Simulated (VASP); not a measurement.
# MgB2 (P6/mmm) in VASP: vibrations by perturbation theory with PBE

Aim: the vibrations by perturbation theory of MgB2 with PBE.

All numbers are computed with VASP 6.6.1; they aren't measurements. Logs are shortened: lines on timing, memory, paths and dates and some standing lists are left out, and cuts for length are marked.

## 1. The cell of the first run

The structure is hexagonal, space group P6/mmm (No. 191). The conventional cell has a = 3.073 Å, b = 3.073 Å, c = 3.527 Å, α = 90.00°, β = 90.00°, γ = 120.00°. Within 3.3 Å of Mg (site symmetry 6/mmm) lie 12 B at 2.50 Å and 6 Mg at 3.07 Å. B (site symmetry -6m2) has 3 B at 1.77 Å within 2.4 Å.

## 2. Vibrations by perturbation theory, PBE

File INCAR:

```
  ALGO = Normal
  EDIFF = 1E-8
  ENCUT = 600
  GGA = PE
  GGA_COMPAT = F
  IBRION = 8
  ISIF = 2
  ISMEAR = -1
  LASPH = T
  LCHARG = F
  LREAL = F
  LWAVE = F
  NBANDS = 11
  NELM = 120
  NSW = 1
  PREC = Accurate
  SIGMA = 0.1
```

File KPOINTS:

```
k-points
0
Gamma
  10 10 8
```

File POSCAR:

```
MgB2
1.0
    3.0730000000      0.0000000000      0.0000000000
   -1.5365000000      2.6612960658      0.0000000000
    0.0000000000      0.0000000000      3.5270000000
Mg B
1 2
Direct
    0.0000000000      0.0000000000      0.0000000000
    0.3333333333      0.6666666667      0.5000000000
    0.6666666667      0.3333333333      0.5000000000
```

Potentials or basis: VASP PAW PBE potentials, release 64 (Mg, B).

Command:

```
$ cat potpaw_PBE.64/Mg/POTCAR potpaw_PBE.64/B/POTCAR > POTCAR
$ mpirun -np 1 vasp_std > vasp.out
```

OUTCAR:

```text
EDIFF = 1E-8
   ENCUT = 600
   GGA = PE
   IBRION = 8
   ISIF = 2
   ISMEAR = -1
   LASPH = T
   LREAL = F
   NELM = 120
   NSW = 1
   PREC = Accurate

 ion  position               nearest neighbor table
   1  0.000  0.000  0.000-   2 2.50   3 2.50   2 2.50   3 2.50   2 2.50   2 2.50   3 2.50   3 2.50
                             3 2.50   3 2.50   2 2.50   2 2.50
   2  0.333  0.667  0.500-   3 1.77   3 1.77   3 1.77   1 2.50   1 2.50   1 2.50   1 2.50   1 2.50
                             1 2.50
   3  0.667  0.333  0.500-   2 1.77   2 1.77   2 1.77   1 2.50   1 2.50   1 2.50   1 2.50   1 2.50
                             1 2.50

  LATTYP: Found a hexagonal cell.
 ALAT       =     3.0730000000
 C/A-ratio  =     1.1477383664

  Lattice vectors:

 A1 = (   3.0730000000,   0.0000000000,   0.0000000000)
 A2 = (  -1.5365000000,   2.6612960658,   0.0000000000)
 A3 = (   0.0000000000,   0.0000000000,   3.5270000000)

Analysis of symmetry for initial positions (statically):
=====================================================================
 Subroutine PRICEL returns:
 Original cell was already a primitive cell.

 Routine SETGRP: Setting up the symmetry group for a
 hexagonal supercell.

 Subroutine GETGRP returns: Found 24 space group operations
 (whereof 24 operations were pure point group operations)
 out of a pool of 24 trial point group operations.

The static configuration has the point symmetry D_6h.

Analysis of symmetry for dynamics (positions and initial velocities):
=====================================================================
 Subroutine PRICEL returns:
 Original cell was already a primitive cell.

 Routine SETGRP: Setting up the symmetry group for a
 hexagonal supercell.

 Subroutine GETGRP returns: Found 24 space group operations
 (whereof 24 operations were pure point group operations)
 out of a pool of 24 trial point group operations.

The dynamic configuration has the point symmetry D_6h.

 Subroutine INISYM returns: Found 24 space group operations
 (whereof 24 operations are pure point group operations),
 and found     1 'primitive' translations

----------------------------------------------------------------------------------------

                                     Primitive cell

  volume of cell :      28.8444

  direct lattice vectors                    reciprocal lattice vectors
     3.073000000  0.000000000  0.000000000     0.325414904  0.187878382  0.000000000
    -1.536500000  2.661296066  0.000000000     0.000000000  0.375756765  0.000000000
     0.000000000  0.000000000  3.527000000     0.000000000  0.000000000  0.283527077

  length of vectors
     3.073000000  3.073000000  3.527000000     0.375756765  0.375756765  0.283527077

  position of ions in fractional coordinates (direct lattice)
     0.000000000  0.000000000  0.000000000
     0.333333333  0.666666667  0.500000000
     0.666666667  0.333333333  0.500000000

  ion indices of the primitive-cell ions
   primitive index   ion index
                 1           1
                 2           2
                 3           3

----------------------------------------------------------------------------------------

 KPOINTS: k-points

Automatic generation of k-mesh.
 Grid dimensions read from file:
 generate k-points for:   10   10    8

 Generating k-lattice:

  Cartesian coordinates                     Fractional coordinates (reciprocal lattice)
     0.032541490  0.018787838  0.000000000     0.100000000  0.000000000  0.000000000
     0.000000000  0.037575676  0.000000000     0.000000000  0.100000000  0.000000000
[... 108 lines left out ...]
 E-fermi :   5.3366     XC(G=0): -10.9350

 val. band max:        5.3302164710   @ k =   0.3000   0.2000   0.0000
 cond. band min:       5.3562722250   @ k =   0.1000  -0.0000   0.1250
 fundamental gap:      0.0260557540
 Fermi energy:         5.3365528741

 k-point     1 :       0.0000    0.0000    0.0000
  band No.  band energies     occupation
      1      -7.1438      2.00000
      2       2.3129      2.00000
      3       5.7049      0.04906
      4       5.7049      0.04906
      5       6.8979      0.00000
      6      11.6942      0.00000
      7      11.6942      0.00000
      8      13.5405      0.00000
      9      15.3324      0.00000
     10      18.1021      0.00000
     11      21.4925      0.00000
[... 309 lines left out ...]
 k-point    24 :       0.4000    0.1000    0.1250
  band No.  band energies     occupation
      1      -3.5089      2.00000
      2      -1.7434      2.00000
      3       2.4988      2.00000
      4       4.6145      1.99854
      5       7.5156      0.00000
      6      10.5700      0.00000
      7      11.6152      0.00000
      8      13.5627      0.00000
      9      15.4894      0.00000
     10      18.7851      0.00000
     11      19.7828      0.00000

 [... further k-points ...]

------------------------ aborting loop because EDIFF is reached ----------------------------------------

  FORCE on cell =-STRESS in cart. coord.  units (eV):
  Direction    XX          YY          ZZ          XY          YZ          ZX
  --------------------------------------------------------------------------------------
  -------------------------------------------------------------------------------------
  Total        0.0929593      0.0929593     -0.1801563      0.0000000      0.0000000     -0.0000000
  in kB        5.1634744      5.1634744    -10.0068804      0.0000000      0.0000000     -0.0000000
  external PRESSURE =       0.1066895 kB  Pullay stress =       0.0000000 kB

 VOLUME and BASIS-vectors are now :
 -----------------------------------------------------------------------------
  energy-cutoff  :      600.00
  volume of cell :       28.84
      direct lattice vectors                 reciprocal lattice vectors
     3.073000000  0.000000000  0.000000000     0.325414904  0.187878382  0.000000000
    -1.536500000  2.661296066  0.000000000     0.000000000  0.375756765  0.000000000
     0.000000000  0.000000000  3.527000000     0.000000000  0.000000000  0.283527077

 POSITION                                       TOTAL-FORCE (eV/Angst)
 -----------------------------------------------------------------------------------
      0.00000      0.00000      0.00000         0.000000      0.000000      0.000000
     -0.00000      1.77420      1.76350        -0.000000      0.000000     -0.000000
      1.53650      0.88710      1.76350         0.000000      0.000000      0.000000
 -----------------------------------------------------------------------------------
    total drift:                                0.000000      0.000000     -0.000000

  FREE ENERGIE OF THE ION-ELECTRON SYSTEM (eV)
  ---------------------------------------------------
  free  energy   TOTEN  =       -15.3347695537 eV

  energy  without entropy=      -15.3108519073  energy(sigma->0) =      -15.32281073

[... ionic steps 2 to 3 ...]

--------------------------------------- Ionic step        4  -------------------------------------------

------------------------ aborting loop because EDIFF is reached ----------------------------------------
[... 11 lines left out ...]
[... ionic steps 8 to 8 ...]

--------------------------------------- Ionic step        9  -------------------------------------------

 Free energy of the ion-electron system (eV)
  ---------------------------------------------------
  ---------------------------------------------------
  free energy    TOTEN  =        -0.04193241 eV

  energy without entropy =       -0.04193241

------------------------ aborting loop because EDIFF is reached ----------------------------------------

 INTERNAL STRAIN TENSOR  FOR ION    2  DIRECTION 3   (eV/Angst):
 -----------------------------------------------------------------------------
     0.00403  0.00000  0.00000
     0.00000  0.00403  0.00000
     0.00000  0.00000 -0.01115

 INTERNAL STRAIN TENSOR FOR ION    3 for displacements in x,y,z  (eV/Angst):
          X           Y           Z          XY          YZ          ZX
  --------------------------------------------------------------------------------
  x     0.00000     0.00000     0.00000     3.17869     0.00000     0.00000
  y     3.17869    -3.17869     0.00000     0.00000     0.00000     0.00000
  z     0.00000     0.00000     0.00000     0.00000     0.00000     0.00000

 SECOND DERIVATIVES (NOT SYMMETRIZED)
 ------------------------------------
               1X          1Y          1Z          2X          2Y          2Z          3X          3Y          3Z
  1X    -4.625103    0.000000    0.000000    2.312552    0.000000    0.000000    2.312552    0.000000    0.000000
  1Y     0.000000   -4.625103    0.000000    0.000000    2.312552    0.000000    0.000000    2.312552    0.000000
  1Z     0.000000    0.000000   -6.631817    0.000000   -0.000000    3.315908   -0.000000   -0.000000    3.315908
  2X     2.320426    0.000000    0.000000   -5.895664    0.000000    0.000000    3.575238    0.000000    0.000000
  2Y    -0.000000    2.320426    0.000000    0.000000   -5.895664    0.000000    0.000000    3.575238    0.000000
  2Z     0.000000    0.000000    3.315662    0.000000   -0.000000  -11.110100    0.000000   -0.000000    7.794438
  3X     2.320426    0.000000    0.000000    3.575238    0.000000    0.000000   -5.895664    0.000000    0.000000
  3Y    -0.000000    2.320426    0.000000    0.000000    3.575238    0.000000    0.000000   -5.895664    0.000000
  3Z     0.000000    0.000000    3.315662    0.000000   -0.000000    7.794438    0.000000   -0.000000  -11.110100

 Eigenvectors and eigenvalues of the dynamical matrix
 ----------------------------------------------------

   1 f  =   20.672872 THz   129.891487 2PiTHz  689.572794 cm-1    85.496092 meV
             X         Y         Z           dx          dy          dz
      0.000000  0.000000  0.000000    -0.000000    0.000000   -0.000000
     -0.000000  1.774197  1.763500    -0.000000    0.000000   -0.707107
      1.536500  0.887099  1.763500     0.000000   -0.000000    0.707107
[... 43 lines left out ...]
   9 f/i=    0.008439 THz     0.053023 2PiTHz    0.281488 cm-1     0.034900 meV
             X         Y         Z           dx          dy          dz
      0.000000  0.000000  0.000000     0.031725    0.727358   -0.000000
     -0.000000  1.774197  1.763500     0.021123    0.484279   -0.000000
      1.536500  0.887099  1.763500     0.021123    0.484279   -0.000000

--------------------------------------------------------------------------------------------------------

 ELASTIC MODULI CONTR FROM IONIC RELAXATION (kBar)
 Direction    XX          YY          ZZ          XY          YZ          ZX
 --------------------------------------------------------------------------------
 XX        -118.5183    118.5183      0.0000      0.0000      0.0000      0.0000
 YY         118.5183   -118.5183      0.0000     -0.0000      0.0000      0.0000
 ZZ           0.0000      0.0000      0.0000      0.0000      0.0000      0.0000
 XY           0.0000     -0.0000      0.0000   -118.5183      0.0000      0.0000
 YZ           0.0000      0.0000      0.0000      0.0000      0.0000      0.0000
 ZX           0.0000      0.0000      0.0000      0.0000      0.0000      0.0000
 --------------------------------------------------------------------------------
```

Wall time 7.5 min (1 thread of Intel Xeon 8481C, shared host); peak memory 0.39 GiB.

What came out:

```yaml
Highest_phonon_frequency_at_Γ: 690 cm⁻¹
```

Phonon frequencies in cm⁻¹ (negative: imaginary):
```tsv
q point	frequencies
(0.000, 0.000, 0.000)	0 0 0 332 332 397 488 488 690
```
